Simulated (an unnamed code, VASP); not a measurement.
Cs4H in VASP and in the unnamed code

```
Cs H
1.0
     0.00000    4.80699    4.80699
     4.80699    0.00000    4.80699
     4.80699    4.80699    0.00000
Cs H
4 1
Direct
  0.37488 0.37488 0.37488
  0.37488 0.37488 0.87537
  0.37488 0.87537 0.37488
  0.87537 0.37488 0.37488
  0.00000 0.00000 0.00000
```

Alike in both runs: task single point; functional PBE; k mesh 4 × 4 × 4; occupations gaussian, width 0.1 eV; no spin polarisation.

|  | VASP | unnamed code |
| --- | --- | --- |
| version | VASP 6.6.1 | unnamed code |
| potentials or method | VASP PAW PBE potentials, release 64 (Cs_sv, H) | scalar-relativistic, plane waves, PAW |
| plane-wave cutoff (eV) | 520 | 420 |
| valence electrons in the cell | 37 | 37 |

```tsv
	VASP	unnamed code	unnamed code less VASP
gap on the k mesh at the Fermi level (eV)	none	none	-
pressure (GPa)	4.7	4.5	-0.16
rms of the force components (eV/Å)	0.011	0.013	+0.0013
```

Atom by atom the forces differ by 0.001 eV/Å (rms over components). A gap of «none» marks a metal or a gap that the smearing closes.

Neither program's run includes spin-orbit coupling.

Time and hardware:

|  | VASP | unnamed code |
| --- | --- | --- |
| wall time | not given | 3 s |
| run on | 1 core | 1 thread |
| processor | virtual AMD Turin | AMD EPYC 7B13 (Zen 3) |
| launch command | `mpirun -np 1 vasp_std > vasp.out` | `dft run input.yaml --threads 1 --pin off --max-ram 2560MiB --backend cpu --events-out ev --progress --plain --runs-dir out` |

Each run was timed once on a shared host, so it is rough. A time includes anything else that the run computed. The unnamed code was a development build. These times show the scale of the cost.
